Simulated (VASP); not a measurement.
# CuNiSO (P4/nmm) in VASP: density of states with PBE

Aim: the density of states of CuNiSO with PBE.

Everything below comes from runs of VASP 6.6.1. Logs are shortened: lines on timing, memory, paths and dates and some standing lists are left out, and cuts for length are marked.

## 1. The cell of the first run

The structure is tetragonal, space group P4/nmm (No. 129). The conventional cell has a = 3.843 Å, b = 3.843 Å, c = 8.692 Å, α = 90.00°, β = 90.00°, γ = 90.00°. Cu (site symmetry -4m2) has 4 S at 2.35 Å and 4 Cu at 2.72 Å within 3.1 Å. S (site symmetry 4mm) has 4 Cu at 2.35 Å within 3.1 Å. Within 2.7 Å of Ni (site symmetry -4m2) lie 4 O at 2.03 Å. O (site symmetry 4mm) has 4 Ni at 2.03 Å within 2.7 Å.

## 2. Density of states, PBE

Input file POSCAR:

```
CuNiSO
1.0
    3.8425920000      0.0000000000      0.0000000000
    0.0000000000      3.8425920000      0.0000000000
    0.0000000000      0.0000000000      8.6918030000
Cu S Ni O
2 2 2 2
Direct
    0.7500000000      0.2500000000      0.5000000000
    0.2500000000      0.7500000000      0.5000000000
    0.2500000000      0.2500000000      0.3442000000
    0.7500000000      0.7500000000      0.6558000000
    0.2500000000      0.7500000000      0.0000000000
    0.7500000000      0.2500000000      0.0000000000
    0.2500000000      0.2500000000      0.9256000000
    0.7500000000      0.7500000000      0.0744000000
```

Input file INCAR.step1:

```
SYSTEM = CuNiSO
PREC = Accurate
ENCUT = 520
EDIFF = 1E-6
ISMEAR = -1
SIGMA = 0.1
LREAL = .FALSE.
LASPH = .TRUE.
NELM = 80
ALGO = Normal
ISIF = 2
LWAVE = .FALSE.
LCHARG = .TRUE.
LMAXMIX = 4
GGA = PE
NBANDS = 43
```

Input file KPOINTS.step1:

```
Automatic mesh
0
G
  9 9 4
  0 0 0
```

Input file INCAR.step2:

```
SYSTEM = CuNiSO
PREC = Accurate
ENCUT = 520
EDIFF = 1E-6
ISMEAR = -5
SIGMA = 0.1
LREAL = .FALSE.
LASPH = .TRUE.
NELM = 80
ALGO = Normal
ISIF = 2
LWAVE = .FALSE.
LCHARG = .FALSE.
LMAXMIX = 4
GGA = PE
LORBIT = 11
NEDOS = 2001
ICHARG = 11
```

Input file KPOINTS.step2:

```
Automatic mesh
0
G
  14 14 6
  0 0 0
```

Potentials or basis: VASP PAW PBE potentials, release 64 (Cu, S, Ni, O).

Launch:

```bash
cat potpaw_PBE.64/Cu/POTCAR potpaw_PBE.64/S/POTCAR potpaw_PBE.64/Ni/POTCAR potpaw_PBE.64/O/POTCAR > POTCAR
cp INCAR.step1 INCAR
cp KPOINTS.step1 KPOINTS
mpirun -np 1 vasp_std > vasp.out
cp INCAR.step2 INCAR
cp KPOINTS.step2 KPOINTS
mpirun -np 1 vasp_std > vasp.out
```

OUTCAR:

```text
SYSTEM = CuNiSO
   PREC = Accurate
   ENCUT = 520
   EDIFF = 1E-6
   ISMEAR = -5
   LREAL = .FALSE.
   LASPH = .TRUE.
   NELM = 80
   ISIF = 2
   GGA = PE
   LORBIT = 11
   ICHARG = 11

 ion  position               nearest neighbor table
   1  0.750  0.250  0.500-   3 2.35   4 2.35   4 2.35   3 2.35   2 2.72   2 2.72   2 2.72   2 2.72

   2  0.250  0.750  0.500-   3 2.35   4 2.35   3 2.35   4 2.35   1 2.72   1 2.72   1 2.72   1 2.72

   3  0.250  0.250  0.344-   1 2.35   2 2.35   2 2.35   1 2.35
   4  0.750  0.750  0.656-   1 2.35   2 2.35   1 2.35   2 2.35
   5  0.250  0.750  0.000-   7 2.03   8 2.03   7 2.03   8 2.03   6 2.72   6 2.72   6 2.72   6 2.72

   6  0.750  0.250  0.000-   7 2.03   8 2.03   8 2.03   7 2.03   5 2.72   5 2.72   5 2.72   5 2.72

   7  0.250  0.250  0.926-   5 2.03   6 2.03   5 2.03   6 2.03
   8  0.750  0.750  0.074-   5 2.03   6 2.03   6 2.03   5 2.03

  LATTYP: Found a simple tetragonal cell.
 ALAT       =     3.8425920000
 C/A-ratio  =     2.2619635392

  Lattice vectors:

 A1 = (   3.8425920000,   0.0000000000,   0.0000000000)
 A2 = (   0.0000000000,   3.8425920000,   0.0000000000)
 A3 = (   0.0000000000,   0.0000000000,   8.6918030000)

Analysis of symmetry for initial positions (statically):
=====================================================================
 Subroutine PRICEL returns:
 Original cell was already a primitive cell.

 Routine SETGRP: Setting up the symmetry group for a
 simple tetragonal supercell.

 Subroutine GETGRP returns: Found 16 space group operations
 (whereof  4 operations were pure point group operations)
 out of a pool of 16 trial point group operations.

The static configuration has the point symmetry C_2h.
 The point group associated with its full space group is D_4h.

Analysis of symmetry for dynamics (positions and initial velocities):
=====================================================================
 Subroutine PRICEL returns:
 Original cell was already a primitive cell.

 Routine SETGRP: Setting up the symmetry group for a
 simple tetragonal supercell.

 Subroutine GETGRP returns: Found 16 space group operations
 (whereof  4 operations were pure point group operations)
 out of a pool of 16 trial point group operations.

The dynamic configuration has the point symmetry C_2h.
 The point group associated with its full space group is D_4h.

[... 127 lines left out ...]
   ISMEAR =    -5;   SIGMA  =   0.10  broadening in eV -4-tet -1-fermi 0-gaus
   EFERMI_NEDOS =   21; number of points for ismear=-14 and -15
   IALGO  =     38    algorithm
   IMIX   =      4    mixing-type and parameters
     AMIX     =   0.40;   BMIX     =  1.00
     AMIX_MAG =   1.60;   BMIX_MAG =  1.00
  volume/ion in A,a.u.               =      16.04       108.26
  Fermi-wavevector in a.u.,A,eV,Ry     =   1.311606  2.478576 23.406236  1.720310
  Thomas-Fermi vector in A             =   2.442056
   LORBIT       =     11    0 simple, 1 ext, 2 COOP (PROOUT), +10 PAW based schemes
   GGA     = PE    functional components
   LHFCALC =     F    Hartree Fock is set to
   AEXX    =    0.0000 exact exchange contribution
   IVDW    =     0    specifies the selected vdW correction
   LEPSILON=     F    determine dielectric tensor
   LRPA    =     F    only Hartree local field effects (RPA)
 non-spin polarized calculation
 Fermi weights with tetrahedron method with Bloechl corrections
  energy-cutoff  :      520.00
  volume of cell :      128.34
 maximum number of plane-waves:      3520
 NGX is ok and might be reduce to    30

 number of electron      65.9999986 magnetization

 Free energy of the ion-electron system (eV)
  ---------------------------------------------------
  ext. energy  EPLUGINS =         0.00000000
  ---------------------------------------------------
  free energy    TOTEN  =       -37.89377910 eV

  energy without entropy =      -37.89377910  energy(sigma->0) =      -37.89377910

 E-fermi :   3.5617     XC(G=0):  -9.9784

 val. band max:        3.5739112693   @ k =   0.4286   0.0000   0.3333
 cond. band min:       3.5460247560   @ k =   0.5000   0.0714   0.3333
 fundamental gap:     -0.0278865133
 Fermi energy:         3.5617465574

 k-point     1 :       0.0000    0.0000    0.0000
  band No.  band energies     occupation
      1     -15.3089      2.00000
      2     -14.6026      2.00000
      3      -9.6827      2.00000
      4      -8.7805      2.00000
      5      -1.3619      2.00000
      6      -1.3619      2.00000
[... 997 lines left out ...]
     38       8.7881      0.00000
     39       9.1504      0.00000

 [... further k-points ...]

------------------------ aborting loop because EDIFF is reached ----------------------------------------

  FORCE on cell =-STRESS in cart. coord.  units (eV):
  Direction    XX          YY          ZZ          XY          YZ          ZX
  --------------------------------------------------------------------------------------
  -------------------------------------------------------------------------------------
  Total       -6.3262456     -6.3262456     -3.6604936     -0.0000000      0.0000000      0.0000000
  in kB      -78.9765587    -78.9765587    -45.6974338     -0.0000000      0.0000000      0.0000000
  external PRESSURE =     -67.8835171 kB  Pullay stress =       0.0000000 kB

 VOLUME and BASIS-vectors are now :
 -----------------------------------------------------------------------------
  energy-cutoff  :      520.00
  volume of cell :      128.34
      direct lattice vectors                 reciprocal lattice vectors
     3.842592000  0.000000000  0.000000000     0.260241004  0.000000000  0.000000000
     0.000000000  3.842592000  0.000000000     0.000000000  0.260241004  0.000000000
     0.000000000  0.000000000  8.691803000     0.000000000  0.000000000  0.115050928

 POSITION                                       TOTAL-FORCE (eV/Angst)
 -----------------------------------------------------------------------------------
      2.88194      0.96065      4.34590         0.000000      0.000000      0.000000
      0.96065      2.88194      4.34590        -0.000000      0.000000      0.000000
      0.96065      0.96065      2.99172         0.000000      0.000000      0.511972
      2.88194      2.88194      5.70008         0.000000      0.000000     -0.511972
      0.96065      2.88194      0.00000        -0.000000     -0.000000      0.000000
      2.88194      0.96065      0.00000        -0.000000      0.000000      0.000000
      0.96065      0.96065      8.04513        -0.000000      0.000000      1.716509
      2.88194      2.88194      0.64667         0.000000      0.000000     -1.716509
 -----------------------------------------------------------------------------------
    total drift:                                0.000000     -0.000000      0.000000

  FREE ENERGIE OF THE ION-ELECTRON SYSTEM (eV)
  ---------------------------------------------------
  free  energy   TOTEN  =       -37.8937790996 eV

  energy  without entropy=      -37.8937790996  energy(sigma->0) =      -37.89377910

 total charge

# of ion       s       p       d       tot
------------------------------------------
    1        0.383   0.386   9.171   9.940
    2        0.383   0.386   9.171   9.940
    3        1.351   2.287   0.000   3.638
    4        1.351   2.287   0.000   3.638
    5        0.345   0.354   8.268   8.966
    6        0.345   0.354   8.268   8.966
    7        1.576   3.280   0.000   4.856
    8        1.576   3.280   0.000   4.856
--------------------------------------------------
tot          7.310  12.614  34.877  54.801
```

OUTCAR.step1:

```text
SYSTEM = CuNiSO
   PREC = Accurate
   ENCUT = 520
   EDIFF = 1E-6
   ISMEAR = -1
   LREAL = .FALSE.
[... 1356 lines left out ...]
      2.88194      0.96065      0.00000         0.000000     -0.000000      0.000000
      0.96065      0.96065      8.04513         0.000000     -0.000000      1.714524
      2.88194      2.88194      0.64667         0.000000      0.000000     -1.714524
 -----------------------------------------------------------------------------------
    total drift:                                0.000000      0.000000     -0.000000

  FREE ENERGIE OF THE ION-ELECTRON SYSTEM (eV)
  ---------------------------------------------------
  free  energy   TOTEN  =       -38.0375413414 eV

  energy  without entropy=      -37.7395480275  energy(sigma->0) =      -37.88854468
```

Run time: 15 min. Hardware: 1 thread of Oxide Virtual Turin-like, shared host; peak memory 0.68 GiB.

What came out:

```yaml
Valence_electrons_inside_the_program's_atomic_spheres: Cu 9.94; S 3.64; Ni 8.97; O 4.86
```

Caveat: the run has no spin polarisation; semilocal functionals often make such compounds metallic where correlation or magnetic order opens a gap, which also shifts bond lengths; tetrahedron occupations give inexact forces and stress in metals.
